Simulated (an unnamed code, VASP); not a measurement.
One calculation of CaSe, two programs

```xyz
2
Lattice="0.0166 2.9675 2.9675 2.9675 0.0166 2.9675 2.9842 2.9842 0.0000" Properties=species:S:1:pos:R:3 pbc="T T T"
Ca    0.0000    0.0000    0.0000
Se    2.9842    2.9842    2.9675
```

Change from the starting cell: shear_xy strain +1.1%.

Alike in both runs: task single point; functional HSE06; k mesh 6 × 6 × 6; no spin polarisation.

|  | VASP | unnamed code |
| --- | --- | --- |
| version | VASP 6.6.1 | unnamed code |
| potentials or method | VASP PAW PBE potentials, release 64 (Ca_sv, Se) | plane waves, PAW |
| plane-wave cutoff (eV) | 520 | 420 |
| occupations | gaussian, width 0.01 eV | fixed |
| valence electrons in the cell | 16 | 26 |

The unnamed code gave:

```
gap on the k mesh at the Fermi level (eV)                     : 2.96
pressure (GPa)                                                : 0.2
traceless stress, the component that is largest in VASP (GPa) : -0.32
```

Q: Estimate VASP's values.

A: gap on the k mesh at the Fermi level (eV): 2.97; pressure (GPa): 0.2; traceless stress, the component that is largest in VASP (GPa): -0.32.

VASP's potentials hold 16 valence electrons a cell and the unnamed code's 26, so a difference there can come from the potentials and not from the codes. The unnamed code's warnings: stress exchange threshold loose, stress scf threshold loose.

Cost of the runs:

- unnamed code: 34 s of wall time on 4 threads (processor not recorded), started by `dft run input.yaml --threads 4 --pin off --max-ram 3686MiB --backend cpu --events-out ev --progress --plain --runs-dir out`.

Each run was timed once on a shared host, so it is rough. A run may also have computed things that aren't shown. The unnamed code was a development build.
